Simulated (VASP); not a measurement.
## Bi2Te3: single point with PBE

Bi2Te3:

```
CELL_PARAMETERS angstrom
2.19300 1.26613 10.16567
-2.19300 1.26613 10.16567
0.00000 -2.53226 10.16567
ATOMIC_POSITIONS crystal
Bi 0.40000 0.40000 0.40000
Bi 0.58684 0.58684 0.62633
Te 0.00000 0.00000 0.00000
Te 0.20950 0.20950 0.20950
Te 0.79050 0.79050 0.79050
```

| Item | Value |
| --- | --- |
| Program | VASP 6.6.1 |
| Task | single point |
| Functional | PBE |
| Potentials or basis | VASP PAW PBE potentials, release 64 (Bi_d, Te) |
| Cutoff | 520 eV |
| k mesh | 6 × 6 × 6 |
| Occupations | gaussian, width 0.01 eV |
| Spin | no spin polarisation |

| Quantity | Value |
| --- | --- |
| Pressure | 1.9 GPa |
| Largest force | 0.290 eV/Å |
| Band gap on the k mesh | 0.28 eV |

Forces in eV/Å, atoms in the order of the input:
```
Bi   0.000 -0.078  0.018
Bi   0.000  0.290  0.004
Te   0.000 -0.021  0.008
Te   0.000 -0.246 -0.006
Te   0.000  0.056 -0.024
```

Stress tensor (GPa, compression positive):
```
1.84 0.00 0.00
0.00 2.16 0.31
0.00 0.31 1.85
```

Levels at points of the mesh, in eV from the valence-band top:
| k point | band 21 | band 22 | band 23 | band 24 | band 25 | band 26 | band 27 | band 28 |
| --- | --- | --- | --- | --- | --- | --- | --- | --- |
| (0.00, 0.00, 0.00) | -1.63 | -0.89 | -0.84 | 0.00 | 0.28 | 0.58 | 0.74 | 1.96 |
| (0.50, 0.00, 0.00) | -2.92 | -2.43 | -0.93 | -0.50 | 0.55 | 1.08 | 2.70 | 2.75 |
| (0.00, 0.00, 0.50) | -2.89 | -2.39 | -0.92 | -0.53 | 0.59 | 1.04 | 2.78 | 2.86 |
| (0.50, 0.50, 0.00) | -1.99 | -1.86 | -1.57 | -0.97 | 0.90 | 1.58 | 2.02 | 2.65 |
| (0.50, 0.00, 0.50) | -2.01 | -1.80 | -1.53 | -0.96 | 0.83 | 1.44 | 2.08 | 2.65 |
| (0.50, 0.50, 0.50) | -1.36 | -1.16 | -1.12 | -0.43 | 0.82 | 1.03 | 1.23 | 1.64 |

It took 13 min on 1 thread of Intel(R) Xeon(R) 6975P-C (Granite Rapids), with other jobs on the host, peak memory 1.1 GiB.

Caveat: spin-orbit coupling is left out, which moves the levels of the heavy elements. A k mesh can miss the band edges.
